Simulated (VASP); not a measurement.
# CuAu2 (Cmcm) in VASP: single point with PBEsol

Aim: the single point of CuAu2 with PBEsol.

Program: VASP 6.6.1. These are calculated values, not measurements. Logs are shortened: lines on timing, memory, paths and dates and some standing lists are left out, and cuts for length are marked.

## 1. The cell of the first run

Symmetry: Cmcm, No. 63, orthorhombic system. The conventional cell has a = 8.543 Å, b = 4.845 Å, c = 4.718 Å, α = 90.00°, β = 90.00°, γ = 90.00°. Within 3.6 Å of Au (site symmetry m) lie 9 Au at 2.74 to 3.59 Å and 5 Cu at 2.79 to 2.82 Å. Within 3.7 Å of Cu (site symmetry m2m) lie 10 Au at 2.79 to 2.82 Å and 4 Cu at 3.18 to 3.59 Å.

## 2. Single point, PBEsol, non-collinear spin, typed start, spin-orbit coupling

The input, INCAR:

```
PREC = Accurate ; ENCUT = 520
EDIFF = 1E-7 ; ISMEAR = -1
SIGMA = 0.1397 ; LREAL = False
LASPH = True ; NELM = 150
ALGO = Normal ; ISIF = 2
LWAVE = False ; LCHARG = False
MAGMOM = 0 0 0 0 0 0 0 0 0 0 0 0 0 0.87 0.493 0 0.87 0.493 ; LORBIT = 11
LSORBIT = True ; GGA_COMPAT = False
LORBMOM = True ; LMAXMIX = 4
GGA = PS ; NBANDS = 82
KPAR = 2
```

The input, KPOINTS:

```
Automatic mesh
0
Gamma
  5 5 5
```

The input, POSCAR:

```
CuAu2
1.0
   -4.7176230000      0.0000000000      0.0000000000
    0.0000000000      0.0000000000      4.8445280000
    0.0000000000      4.2714430000      2.4222640000
Au Cu
4 2
Direct
    0.5000000000      0.8300000000      0.3400000000
    0.5000000000      0.1700000000      0.6600000000
    0.0000000000      0.3900000000      0.3400000000
    0.0000000000      0.7300000000      0.6600000000
    0.0000000000      0.0600000000      0.0000000000
    0.5000000000      0.5000000000      0.0000000000
```

Potentials or basis: VASP PAW PBE potentials, release 64 (Au, Cu).

The run is started by

```console
cat potpaw_PBE.64/Au/POTCAR potpaw_PBE.64/Cu/POTCAR > POTCAR
mpirun -np 2 vasp_ncl > vasp.out
```

OUTCAR:

```text
PREC = Accurate
   ENCUT = 520
   EDIFF = 1E-7
   ISMEAR = -1
   LREAL = False
   LASPH = True
   NELM = 150
   ISIF = 2
   LORBIT = 11
   LSORBIT = True
   GGA = PS

 ion  position               nearest neighbor table
   1  0.500  0.830  0.340-   4 2.74   4 2.74   2 2.78   2 2.78   5 2.79   5 2.79   6 2.82   6 2.82
                             6 2.82   2 2.90   3 3.18   3 3.18   3 3.59   3 3.59
   2  0.500  0.170  0.660-   3 2.74   3 2.74   1 2.78   1 2.78   5 2.79   5 2.79   6 2.82   6 2.82
                             6 2.82   1 2.90   4 3.18   4 3.18   4 3.59   4 3.59
   3  0.000  0.390  0.340-   2 2.74   2 2.74   4 2.78   4 2.78   6 2.79   6 2.79   5 2.82   5 2.82
                             5 2.82   4 2.90   1 3.18   1 3.18   1 3.59   1 3.59
   4  0.000  0.730  0.660-   1 2.74   1 2.74   3 2.78   3 2.78   6 2.79   6 2.79   5 2.82   5 2.82
                             5 2.82   3 2.90   2 3.18   2 3.18   2 3.59   2 3.59
   5  0.000  0.060  0.000-   1 2.79   2 2.79   1 2.79   2 2.79   4 2.82   3 2.82   4 2.82   3 2.82
                             3 2.82   4 2.82
   6  0.500  0.500  0.000-   4 2.79   4 2.79   3 2.79   3 2.79   2 2.82   1 2.82   2 2.82   1 2.82
                             2 2.82   1 2.82

  LATTYP: Found a base centered orthorhombic cell.
 ALAT       =     4.8445280000
 B/A-ratio  =     1.7634093559
 C/A-ratio  =     0.9738044656

  Lattice vectors:

 A1 = (   0.0000000000,  -4.2714430000,   2.4222640000)
 A2 = (   0.0000000000,   4.2714430000,   2.4222640000)
 A3 = (  -4.7176230000,   0.0000000000,   0.0000000000)

Analysis of symmetry for initial positions (statically):
=====================================================================
 Subroutine PRICEL returns:
 Original cell was already a primitive cell.

 Routine SETGRP: Setting up the symmetry group for a
 base centered orthorhombic supercell.

 Subroutine GETGRP returns: Found  8 space group operations
 (whereof  4 operations were pure point group operations)
 out of a pool of  8 trial point group operations.

The static configuration has the point symmetry C_2v.
 The point group associated with its full space group is D_2h.

Analysis of symmetry for dynamics (positions and initial velocities):
=====================================================================
 Subroutine PRICEL returns:
 Original cell was already a primitive cell.

 Routine SETGRP: Setting up the symmetry group for a
 base centered orthorhombic supercell.

 Subroutine GETGRP returns: Found  8 space group operations
 (whereof  4 operations were pure point group operations)
 out of a pool of  8 trial point group operations.

The dynamic configuration has the point symmetry C_2v.
 The point group associated with its full space group is D_2h.

Analysis of structural, dynamic, and magnetic symmetry:
=====================================================================
 Subroutine PRICEL returns:
 Original cell was already a primitive cell.

 Routine SETGRP: Setting up the symmetry group for a
 base centered orthorhombic supercell.

 Subroutine GETGRP returns: Found  2 space group operations
 (whereof  1 operations were pure point group operations)
 out of a pool of  8 trial point group operations.

The overall configuration has the point symmetry C_1 .
 The point group associated with its full space group is S_2 .

 Subroutine INISYM returns: Found  2 space group operations
 (whereof  1 operations are pure point group operations),
 and found     1 'primitive' translations

----------------------------------------------------------------------------------------

                                     Primitive cell

  volume of cell :      97.6224

  direct lattice vectors                    reciprocal lattice vectors
    -4.717623000  0.000000000  0.000000000    -0.211971156  0.000000000  0.000000000
     0.000000000  0.000000000  4.844528000     0.000000000 -0.117056461  0.206418458
     0.000000000  4.271443000  2.422264000     0.000000000  0.234112922  0.000000000

  length of vectors
     4.717623000  4.844528000  4.910457024     0.211971156  0.237298957  0.234112922

  position of ions in fractional coordinates (direct lattice)
     0.500000000  0.830000000  0.340000000
     0.500000000  0.170000000  0.660000000
     0.000000000  0.390000000  0.340000000
     0.000000000  0.730000000  0.660000000
     0.000000000  0.060000000  0.000000000
     0.500000000  0.500000000  0.000000000

  ion indices of the primitive-cell ions
   primitive index   ion index
                 1           1
                 2           2
                 3           3
                 4           4
                 5           5
                 6           6

----------------------------------------------------------------------------------------

 KPOINTS: Automatic mesh

Automatic generation of k-mesh.
 Grid dimensions read from file:
 generate k-points for:    5    5    5

 Generating k-lattice:
[... 99 lines left out ...]

 number of electron      66.0000006 magnetization       0.0000004      0.0001576      0.0000886

 number of electron      66.0000006 magnetization      -0.0000000     -0.0000163     -0.0000092

 number of electron      66.0000006 magnetization       0.0000000     -0.0000011     -0.0000007

 Free energy of the ion-electron system (eV)
  ---------------------------------------------------
  ext. energy  EPLUGINS =         0.00000000
  ---------------------------------------------------
  free energy    TOTEN  =       -25.30575710 eV

  energy without entropy =      -25.18768410  energy(sigma->0) =      -25.24672060

 E-fermi :   8.0406     XC(G=0): -12.5189

 val. band max:        7.9270907915   @ k =  -0.4000  -0.2000  -0.4000
 cond. band min:       8.0729169303   @ k =   0.2000   0.0000   0.4000
 fundamental gap:      0.1458261388
 Fermi energy:         8.0405584062

 k-point     1 :       0.0000    0.0000    0.0000
  band No.  band energies     occupation
      1      -1.3659      1.00000
      2      -1.3659      1.00000
      3       1.2145      1.00000
      4       1.2145      1.00000
      5       1.8564      1.00000
      6       1.8564      1.00000
[... 1933 lines left out ...]
     77      14.1323      0.00000
     78      14.1323      0.00000

 [... further k-points ...]

 [bands above 78 left out]

------------------------ aborting loop because EDIFF is reached ----------------------------------------

  FORCE on cell =-STRESS in cart. coord.  units (eV):
  Direction    XX          YY          ZZ          XY          YZ          ZX
  --------------------------------------------------------------------------------------
  -------------------------------------------------------------------------------------
  Total       -3.5848406     -5.9287764     -4.7703655     -0.0000006     -0.0000286      0.0000019
  in kB      -58.8343704    -97.3030237    -78.2911950     -0.0000100     -0.0004699      0.0000315
  external PRESSURE =     -78.1428630 kB  Pullay stress =       0.0000000 kB

 VOLUME and BASIS-vectors are now :
 -----------------------------------------------------------------------------
  energy-cutoff  :      520.00
  volume of cell :       97.62
      direct lattice vectors                 reciprocal lattice vectors
    -4.717623000  0.000000000  0.000000000    -0.211971156  0.000000000  0.000000000
     0.000000000  0.000000000  4.844528000     0.000000000 -0.117056461  0.206418458
     0.000000000  4.271443000  2.422264000     0.000000000  0.234112922  0.000000000

 POSITION                                       TOTAL-FORCE (eV/Angst)
 -----------------------------------------------------------------------------------
     -2.35881      1.45229      4.84453        -0.000000     -0.896544     -0.086962
     -2.35881      2.81915      2.42226         0.000001      0.896529     -0.086938
      0.00000      1.45229      2.71294        -0.000001     -0.896529      0.086938
      0.00000      2.81915      5.13520         0.000000      0.896544      0.086962
      0.00000      0.00000      0.29067        -0.000000     -0.000052      0.023632
     -2.35881      0.00000      2.42226         0.000000      0.000052     -0.023632
 -----------------------------------------------------------------------------------
    total drift:                               -0.000000      0.000013      0.000116

  FREE ENERGIE OF THE ION-ELECTRON SYSTEM (eV)
  ---------------------------------------------------
  free  energy   TOTEN  =       -25.3057570972 eV

  energy  without entropy=      -25.1876840991  energy(sigma->0) =      -25.24672060

 orbital moment (x)

 # of ion     p       d       tot
 ----------------------------------------
  1         0.000  -0.000   0.000
  2        -0.000   0.000   0.000
  3        -0.000   0.000   0.000
  4         0.000  -0.000   0.000
  5         0.000   0.000   0.000
  6         0.000   0.000   0.000
 ----------------------------------------
            0.000   0.000   0.000

 orbital moment (y)

 # of ion     p       d       tot
 ----------------------------------------
  1        -0.000   0.000   0.000
  2         0.000   0.000   0.000
  3         0.000   0.000   0.000
  4        -0.000   0.000   0.000
  5         0.000  -0.000  -0.000
  6         0.000  -0.000  -0.000
 ----------------------------------------
            0.000   0.000   0.000

 orbital moment (z)

 # of ion     p       d       tot
 ----------------------------------------
  1         0.000   0.000   0.000
  2        -0.000   0.000   0.000
  3        -0.000   0.000   0.000
  4         0.000   0.000   0.000
  5         0.000  -0.000  -0.000
  6         0.000  -0.000  -0.000
 ----------------------------------------
            0.000   0.000   0.000

 Spin-Orbit-Coupling matrix elements

 Ion:    1  E_soc:     -0.5894717
 l=   1
     0.0000000    -0.0280549    -0.0287368
    -0.0280549     0.0000000    -0.0267467
    -0.0287368    -0.0267467     0.0000000
 l=   2
     0.0000000    -0.0138991     0.0000000    -0.0133423    -0.0571775
    -0.0138991     0.0000000    -0.0424429    -0.0131411    -0.0140993
     0.0000000    -0.0424429     0.0000000    -0.0427562     0.0000000
    -0.0133423    -0.0131411    -0.0427562     0.0000000    -0.0143388
    -0.0571775    -0.0140993     0.0000000    -0.0143388     0.0000000
 l=   3
     0.0000000     0.0000000     0.0000000     0.0000000     0.0000000     0.0000000     0.0000000
     0.0000000     0.0000000     0.0000000     0.0000000     0.0000000     0.0000000     0.0000000
     0.0000000     0.0000000     0.0000000     0.0000000     0.0000000     0.0000000     0.0000000
     0.0000000     0.0000000     0.0000000     0.0000000     0.0000000     0.0000000     0.0000000
[... 89 lines left out ...]
 l=   2
     0.0000000    -0.0004134     0.0000000    -0.0004083    -0.0020478
    -0.0004134     0.0000000    -0.0015916    -0.0003776    -0.0004776
     0.0000000    -0.0015916     0.0000000    -0.0012839     0.0000000
    -0.0004083    -0.0003776    -0.0012839     0.0000000    -0.0004207
    -0.0020478    -0.0004776     0.0000000    -0.0004207     0.0000000
 l=   3
     0.0000000     0.0000000     0.0000000     0.0000000     0.0000000     0.0000000     0.0000000
     0.0000000     0.0000000     0.0000000     0.0000000     0.0000000     0.0000000     0.0000000
     0.0000000     0.0000000     0.0000000     0.0000000     0.0000000     0.0000000     0.0000000
     0.0000000     0.0000000     0.0000000     0.0000000     0.0000000     0.0000000     0.0000000
     0.0000000     0.0000000     0.0000000     0.0000000     0.0000000     0.0000000     0.0000000
     0.0000000     0.0000000     0.0000000     0.0000000     0.0000000     0.0000000     0.0000000
     0.0000000     0.0000000     0.0000000     0.0000000     0.0000000     0.0000000     0.0000000

 total charge

# of ion       s       p       d       tot
------------------------------------------
    1        0.578   0.372   8.704   9.653
    2        0.578   0.372   8.704   9.653
    3        0.578   0.372   8.704   9.653
    4        0.578   0.372   8.704   9.653
    5        0.346   0.270   9.202   9.819
    6        0.346   0.270   9.202   9.819
--------------------------------------------------
tot          3.004   2.028  53.219  58.251

 magnetization (x)

# of ion       s       p       d       tot
------------------------------------------
    1       -0.000  -0.000  -0.000  -0.000
    2        0.000   0.000  -0.000   0.000
    3        0.000   0.000  -0.000   0.000
    4       -0.000  -0.000  -0.000  -0.000
    5        0.000   0.000  -0.000  -0.000
    6        0.000   0.000  -0.000  -0.000
--------------------------------------------------
tot          0.000   0.000  -0.000  -0.000

 magnetization (y)

# of ion       s       p       d       tot
------------------------------------------
    1        0.000   0.000   0.000   0.000
    2        0.000   0.000   0.000   0.000
    3        0.000   0.000   0.000   0.000
    4        0.000   0.000   0.000   0.000
    5        0.000  -0.000  -0.000  -0.000
    6        0.000  -0.000  -0.000  -0.000
--------------------------------------------------
tot          0.000  -0.000   0.000   0.000

 magnetization (z)

# of ion       s       p       d       tot
------------------------------------------
    1        0.000  -0.000   0.000   0.000
    2        0.000  -0.000   0.000   0.000
    3        0.000  -0.000   0.000   0.000
    4        0.000  -0.000   0.000   0.000
    5        0.000  -0.000  -0.000  -0.000
    6        0.000  -0.000  -0.000  -0.000
--------------------------------------------------
tot          0.000  -0.000   0.000   0.000
```

Run time: 7.5 min. Hardware: 2 MPI ranks of Intel Xeon 6975P-C (Granite Rapids), shared host; peak memory 0.89 GiB.

What came out:

| Quantity | Value |
| --- | --- |
| Free energy | -25.3058 eV |
| Pressure | -7.8 GPa |
| Largest force | 0.901 eV/Å |
| Net moment | 0.00 μB per cell |
| Valence electrons inside the program's atomic spheres | Au 9.65; Cu 9.82 |

Forces on the atoms (eV/Å):
```
Au   0.000 -0.897 -0.087
Au   0.000  0.897 -0.087
Au   0.000 -0.897  0.087
Au   0.000  0.897  0.087
Cu   0.000  0.000  0.024
Cu   0.000  0.000 -0.024
```

Stress tensor (GPa, compression positive):
```
-5.88  0.00  0.00
 0.00 -9.73  0.00
 0.00  0.00 -7.83
```

Moments on the atoms (μB; x, y, z):
```
Au  0.00 0.00 0.00
Au  0.00 0.00 0.00
Au  0.00 0.00 0.00
Au  0.00 0.00 0.00
Cu  0.00 0.00 0.00
Cu  0.00 0.00 0.00
```

Caveat: the cell stands under tension; the PAW data sets were made with another functional, which shifts forces and pressure a little.
